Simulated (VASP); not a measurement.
A run of VASP 6.6.1:

INCAR

```
PREC = Accurate
ENCUT = 520
EDIFF = 1E-6
ISMEAR = 0
SIGMA = 0.05
LREAL = Auto
LASPH = True
NELM = 150
ALGO = Normal
ISIF = 2
LWAVE = False
LCHARG = False
ISPIN = 2
MAGMOM = 0 0 0 0 0 0 0 0 0 0 0 0 0 0 0 0 1
LORBIT = 11
GGA = PS
NBANDS = 52
```

Contents of KPOINTS:

```
regular mesh
0
Gamma
  2 2 2
```

POSCAR

```
AlSi16
1.0
    0.0000000000      5.4300000000      5.4300000000
    5.4300000000      0.0000000000      5.4300000000
    5.4300000000      5.4300000000      0.0000000000
Si Al
16 1
Direct
    0.0020331412     -0.0124186993      0.0051436013
    0.1237634346      0.1104706799      0.1414254715
    0.0028316090     -0.0098484345      0.5034487727
    0.1237551404      0.1104650034      0.6242362734
    0.0013741677      0.4912943820      0.0051252465
    0.1326485881      0.6127752778      0.1272239940
    0.0013815992      0.4913023768      0.5020787480
    0.1236006573      0.6280680455      0.6241148062
    0.5045798545     -0.0124430032      0.0050827112
    0.6273039609      0.1166999278      0.1279363226
    0.5045900292     -0.0124394956      0.5026582146
    0.6408143119      0.1104939523      0.6242979348
    0.5036442822      0.4876611148      0.0042845887
    0.6265573515      0.6127967172      0.1272234911
    0.5045541625      0.4912399243      0.5020355175
    0.6265582629      0.6127933892      0.6332958291
    0.2529005268      1.2399558716      0.7535127068
```

Potentials or basis: VASP PAW PBE potentials, release 64 (Si, Al).

Launch:

```console
$ cat potpaw_PBE.64/Si/POTCAR potpaw_PBE.64/Al/POTCAR > POTCAR
$ mpirun -np 1 vasp_std > vasp.out
```

Hardware: 1 thread of AMD EPYC 9R14 (Zen 4) (shared host).

**Question.** Estimate the wall time of this run.

**Answer.** Wall time 5.9 min on 1 thread of AMD EPYC 9R14 (Zen 4), on a shared host, peak memory 0.66 GiB. Counts: scf iterations 15, k points 8.
